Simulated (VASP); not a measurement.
# HgTe (P3_121) in VASP: a series of runs, part 2 of 2

VASP 6.6.1.

## 4. Single point, LDA

This run uses another cell than the first one, of 32.61 Å³/atom, 0.962 times its volume.

INCAR reads:

```
ALGO     = Normal         # electronic algorithm
EDIFF    = 1E-7           # SCF threshold, eV
ENCUT    = 520            # plane-wave cutoff, eV
ISIF     = 2              # what is computed and relaxed
ISMEAR   = 0              # smearing method
LASPH    = T              # aspherical terms in the spheres
LCHARG   = F              # write CHGCAR
LREAL    = F              # projectors in reciprocal space
LWAVE    = F              # write WAVECAR
NBANDS   = 36             # bands
NELM     = 60             # most SCF steps
PREC     = Accurate       # precision mode
SIGMA    = 0.01           # smearing width, eV
```

KPOINTS reads:

```
k-points
0
Gamma
  6 6 4
```

POSCAR reads:

```
HgTe
1.0
    4.6554375016      0.0000000000      0.0000000000
   -2.3277187508      4.0317271421      0.0000000000
    0.0000000000      0.0000000000     10.4231886400
Hg Te
3 3
Direct
    0.6838584700      0.0000000000      0.3333333333
    0.0000000000      0.6838584700      0.6666666667
    0.3161415300      0.3161415300      0.0000000000
    0.5144290500      0.0000000000      0.8333333333
    0.0000000000      0.5144290500      0.1666666667
    0.4855709500      0.4855709500      0.5000000000
```

Potentials or basis: VASP PAW LDA potentials, release 64 (Hg, Te).

Started as:

```sh
cat potpaw_LDA.64/Hg/POTCAR potpaw_LDA.64/Te/POTCAR > POTCAR
mpirun -np 1 vasp_std > vasp.out
```

OUTCAR:

```text
EDIFF = 1E-7
   ENCUT = 520
   ISIF = 2
   ISMEAR = 0
   LASPH = T
   LREAL = F
   NELM = 60
   PREC = Accurate

 ion  position               nearest neighbor table
   1  0.684  0.000  0.333-   5 2.72   6 2.72   5 3.33   6 3.33   5 3.69   6 3.69
   2  0.000  0.684  0.667-   4 2.72   6 2.72   4 3.33   6 3.33   4 3.69   6 3.69
   3  0.316  0.316  0.000-   4 2.72   5 2.72   4 3.33   5 3.33   5 3.69   4 3.69
   4  0.514  0.000  0.833-   2 2.72   3 2.72   2 3.33   3 3.33   2 3.69   3 3.69
   5  0.000  0.514  0.167-   1 2.72   3 2.72   1 3.33   3 3.33   1 3.69   3 3.69
   6  0.486  0.486  0.500-   1 2.72   2 2.72   1 3.33   2 3.33   2 3.69   1 3.69

  LATTYP: Found a hexagonal cell.
 ALAT       =     4.6554375016
 C/A-ratio  =     2.2389278422

  Lattice vectors:

 A1 = (   4.6554375016,   0.0000000000,   0.0000000000)
 A2 = (  -2.3277187508,   4.0317271421,   0.0000000000)
 A3 = (   0.0000000000,   0.0000000000,  10.4231886400)

Analysis of symmetry for initial positions (statically):
=====================================================================
 Subroutine PRICEL returns:
 Original cell was already a primitive cell.

 Routine SETGRP: Setting up the symmetry group for a
 hexagonal supercell.

 Subroutine GETGRP returns: Found  6 space group operations
 (whereof  2 operations were pure point group operations)
 out of a pool of 24 trial point group operations.

The static configuration has the point symmetry C_2 .
 The point group associated with its full space group is D_3 .

Analysis of symmetry for dynamics (positions and initial velocities):
=====================================================================
 Subroutine PRICEL returns:
 Original cell was already a primitive cell.

 Routine SETGRP: Setting up the symmetry group for a
 hexagonal supercell.

 Subroutine GETGRP returns: Found  6 space group operations
 (whereof  2 operations were pure point group operations)
 out of a pool of 24 trial point group operations.

The dynamic configuration has the point symmetry C_2 .
 The point group associated with its full space group is D_3 .

 Subroutine INISYM returns: Found  6 space group operations
 (whereof  2 operations are pure point group operations),
 and found     1 'primitive' translations

----------------------------------------------------------------------------------------

                                     Primitive cell

  volume of cell :     195.6376

  direct lattice vectors                    reciprocal lattice vectors
     4.655437502  0.000000000  0.000000000     0.214802583  0.124016329  0.000000000
    -2.327718751  4.031727142  0.000000000     0.000000000  0.248032658  0.000000000
     0.000000000  0.000000000 10.423188640     0.000000000  0.000000000  0.095939931

  length of vectors
     4.655437502  4.655437502 10.423188640     0.248032658  0.248032658  0.095939931

  position of ions in fractional coordinates (direct lattice)
     0.683858470  0.000000000  0.333333333
     0.000000000  0.683858470  0.666666667
     0.316141530  0.316141530  0.000000000
     0.514429050  0.000000000  0.833333333
     0.000000000  0.514429050  0.166666667
     0.485570950  0.485570950  0.500000000

[... 33 lines left out ...]
 Found     24 irreducible k-points:

 Following reciprocal coordinates:
            Coordinates               Weight
  0.000000  0.000000  0.000000      1.000000
  0.166667 -0.000000  0.000000      6.000000
  0.333333 -0.000000  0.000000      6.000000
  0.500000 -0.000000  0.000000      3.000000
  0.166667  0.166667  0.000000      6.000000
  0.333333  0.166667  0.000000     12.000000
[... 16 lines left out ...]
  0.333333  0.166667  0.500000     12.000000
  0.333333  0.333333  0.500000      2.000000
   k-points           NKPTS =     24   k-points in BZ     NKDIM =     24   number of bands    NBANDS=     36
   number of dos      NEDOS =    301   number of ions     NIONS =      6
   total plane-waves  NPLWV = 103680
   dimension x,y,z NGX =    36 NGY =   36 NGZ =   80
   dimension x,y,z NGXF=    72 NGYF=   72 NGZF=  160
   ions per type =               3   3
   NGX,Y,Z   is equivalent  to a cutoff of  12.86, 12.86, 12.76 a.u.
   NGXF,Y,Z  is equivalent  to a cutoff of  25.71, 25.71, 25.52 a.u.
 SYSTEM =  unknown system
   PREC   = accura    normal or accurate (medium, high low for compatibility)
   ISTART =      0    job   : 0-new  1-cont  2-samecut
   ICHARG =      2    charge: 1-file 2-atom 10-const
   ISPIN  =      1    spin polarized calculation?
   LNONCOLLINEAR =      F non collinear calculations
   LSORBIT =      F    spin-orbit coupling
   LASPH  =      T    aspherical Exc in radial PAW
   ENCUT  =  520.0 eV  38.22 Ry    6.18 a.u.   8.66  8.66 19.38*2*pi/ulx,y,z
   NELM   =     60;   NELMIN=  2; NELMDL= -5     # of ELM steps
   EDIFF  = 0.1E-06   stopping-criterion for ELM
   LREAL  =      F    real-space projection
   EDIFFG = 0.1E-05   stopping-criterion for IOM
   NSW    =      0    number of steps for IOM
   IBRION =     -1    ionic relax: 0-MD 1-quasi-New 2-CG
   NFREE  =      0    steps in history (QN), initial steepest desc. (CG)
   ISIF   =      2    stress and relaxation
   ISYM   =      2    0-nonsym 1-usesym 2-fastsym
   POTIM  = 0.5000    time-step for ionic-motion
   TEBEG  =    0.0;   TEEND  =   0.0 temperature during run
   PSTRESS=    0.0 pullay stress
   NELECT =      54.0000    total number of electrons
   NUPDOWN=      -1.0000    fix difference up-down
   EMIN   =  10.00;   EMAX   =-10.00  energy-range for DOS
   EFERMI =   0.00;   METHOD = LEGACY
   ISMEAR =     0;   SIGMA  =   0.01  broadening in eV -4-tet -1-fermi 0-gaus
   EFERMI_NEDOS =   21; number of points for ismear=-14 and -15
   IALGO  =     38    algorithm
   IMIX   =      4    mixing-type and parameters
     AMIX     =   0.40;   BMIX     =  1.00
     AMIX_MAG =   1.60;   BMIX_MAG =  1.00
  volume/ion in A,a.u.               =      32.61       220.04
  Fermi-wavevector in a.u.,A,eV,Ry     =   1.065914  2.014285 15.458556  1.136172
  Thomas-Fermi vector in A             =   2.201481
   LORBIT       =      0    0 simple, 1 ext, 2 COOP (PROOUT), +10 PAW based schemes
   GGA     = CA    functional components
   LHFCALC =     F    Hartree Fock is set to
   AEXX    =    0.0000 exact exchange contribution
   IVDW    =     0    specifies the selected vdW correction
   LEPSILON=     F    determine dielectric tensor
   LRPA    =     F    only Hartree local field effects (RPA)
 non-spin polarized calculation
 Gauss-broadening in eV      SIGMA  =   0.01
  energy-cutoff  :      520.00
  volume of cell :      195.64
 maximum number of plane-waves:      5293
 NGX is ok and might be reduce to    36
   NGX = 17   NGY = 17   NGZ = 39

 number of electron      53.9999996 magnetization

 Free energy of the ion-electron system (eV)
  ---------------------------------------------------
  ext. energy  EPLUGINS =         0.00000000
  ---------------------------------------------------
  free energy    TOTEN  =       -14.63218426 eV

  energy without entropy =      -14.63218426  energy(sigma->0) =      -14.63218426

 E-fermi :   3.1232     XC(G=0):  -9.4207

 val. band max:        3.0585730789   @ k =   0.0000   0.0000   0.5000
 cond. band min:       3.6188908613   @ k =   0.0000   0.0000   0.0000
 fundamental gap:      0.5603177824
 Fermi energy:         3.1232114556

 k-point     1 :       0.0000    0.0000    0.0000
  band No.  band energies     occupation
      1      -8.8684      2.00000
      2      -8.0231      2.00000
      3      -8.0231      2.00000
      4      -4.2520      2.00000
      5      -4.2520      2.00000
      6      -3.9819      2.00000
[... 925 lines left out ...]
     35       8.8710      0.00000
     36       8.8710      0.00000

------------------------ aborting loop because EDIFF is reached ----------------------------------------

  FORCE on cell =-STRESS in cart. coord.  units (eV):
  Direction    XX          YY          ZZ          XY          YZ          ZX
  --------------------------------------------------------------------------------------
  -------------------------------------------------------------------------------------
  Total       -3.4593378     -3.4593378     -3.8782284      0.0000000      0.0000000      0.0000000
  in kB      -28.3303101    -28.3303101    -31.7608219      0.0000000      0.0000000      0.0000000
  external PRESSURE =     -29.4738140 kB  Pullay stress =       0.0000000 kB

 VOLUME and BASIS-vectors are now :
 -----------------------------------------------------------------------------
  energy-cutoff  :      520.00
  volume of cell :      195.64
      direct lattice vectors                 reciprocal lattice vectors
     4.655437502  0.000000000  0.000000000     0.214802583  0.124016329  0.000000000
    -2.327718751  4.031727142  0.000000000     0.000000000  0.248032658  0.000000000
     0.000000000  0.000000000 10.423188640     0.000000000  0.000000000  0.095939931

 POSITION                                       TOTAL-FORCE (eV/Angst)
 -----------------------------------------------------------------------------------
      3.18366      0.00000      3.47440        -0.047024      0.000000      0.000000
     -1.59183      2.75713      6.94879         0.023512     -0.040724     -0.000000
      0.73589      1.27460      0.00000         0.023512      0.040724      0.000000
      2.39489      0.00000      8.68599        -0.054121      0.000000      0.000000
     -1.19745      2.07404      1.73720         0.027060     -0.046870      0.000000
      1.13027      1.95769      5.21159         0.027060      0.046870      0.000000
 -----------------------------------------------------------------------------------
    total drift:                                0.000001      0.000002      0.000000

  FREE ENERGIE OF THE ION-ELECTRON SYSTEM (eV)
  ---------------------------------------------------
  free  energy   TOTEN  =       -14.6321842624 eV

  energy  without entropy=      -14.6321842624  energy(sigma->0) =      -14.63218426
```

Run time: 80 s. Hardware: 1 thread of Intel Xeon 6975P-C (Granite Rapids), shared host; peak memory 0.33 GiB.

What came out:

```
Free energy            : -14.6322 eV
Pressure               : -2.9 GPa
Largest force          : 0.054 eV/Å
Band gap on the k mesh : 0.56 eV, indirect (least direct gap 0.74 eV)
```

Forces in eV/Å, atoms in the order of the input:
```
Hg  -0.047  0.000  0.000
Hg   0.024 -0.041  0.000
Hg   0.024  0.041  0.000
Te  -0.054  0.000  0.000
Te   0.027 -0.047  0.000
Te   0.027  0.047  0.000
```

Stress tensor (GPa, compression positive):
```
-2.83  0.00  0.00
 0.00 -2.83  0.00
 0.00  0.00 -3.18
```

Caveat: spin-orbit coupling is left out, which moves the levels of the heavy elements. A k mesh can miss the band edges.

## 5. The runs side by side

| level | potentials or basis | cell | k mesh | smearing | gap on the mesh (eV) | pressure (GPa) | largest force (eV/Å) |
| --- | --- | --- | --- | --- | --- | --- | --- |
| PBEsol | VASP PAW PBE potentials, release 64 (Hg, Te) | a = 4.717, b = 4.717, c = 10.560 Å, angles 90.0, 90.0, 120.0°, 6 atoms | 7 × 7 × 3 | fermi-dirac 0.05 eV | 0.56 | -2.9 | 0.21 |
| PBEsol | VASP PAW PBE potentials, release 64 (Hg, Te) | a = 4.747, b = 4.747, c = 10.628 Å, angles 90.0, 90.0, 120.0°, 6 atoms | 7 × 7 × 3 | fermi-dirac 0.05 eV | 0.54 | -3.5 | 0.32 |
| LDA | VASP PAW LDA potentials, release 64 (Hg, Te) | a = 4.655, b = 4.655, c = 10.423 Å, angles 90.0, 90.0, 120.0°, 6 atoms | 6 × 6 × 4 | gaussian 0.01 eV | 0.56 | -2.9 | 0.05 |

Alike in all rows: task single point; no spin polarisation; cutoff (eV) 520.

Caveats: spin-orbit coupling is left out, which moves the levels of the heavy elements; the PAW data sets were made with another functional, which shifts forces and pressure a little (some runs).

Total energies depend on the potentials used, so only differences within one code and one set of settings carry meaning.
